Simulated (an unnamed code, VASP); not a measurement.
## Two plane-wave programs on H

```
H
1.0
    -1.42511    1.42511    1.94992
     1.42511   -1.42511    1.94992
     1.42511    1.42511   -1.94992
H
2
Direct
  0.90121 0.90121 0.00000
  0.09879 0.09879 0.00000
```

Alike in both runs: task relaxation of cell and atoms; functional LDA; k mesh 12 × 12 × 12; occupations gaussian, width 0.02 eV; no spin polarisation.

|  | VASP | unnamed code |
| --- | --- | --- |
| version | VASP 6.6.1 | unnamed code |
| potentials or method | VASP PAW LDA potentials, release 64 (H) | scalar-relativistic, plane waves, PAW |
| plane-wave cutoff (eV) | 500 | 420 |
| valence electrons in the cell | 2 | 2 |

The unnamed code gave:

* gap on the k mesh at the Fermi level, each at its own relaxed structure (eV): 7.18
* relaxed volume (Å³/atom): 7.68
* relaxed length of the cell vector where the two differ most in proportion (Å): 2.776

Problem. Estimate VASP's values.

Solution. gap on the k mesh at the Fermi level, each at its own relaxed structure (eV): 7.01; relaxed volume (Å³/atom): 7.33; relaxed length of the cell vector where the two differ most in proportion (Å): 2.733.

LDA's correlation is that of Perdew and Zunger in VASP and of Perdew and Wang (1992) in the unnamed code.
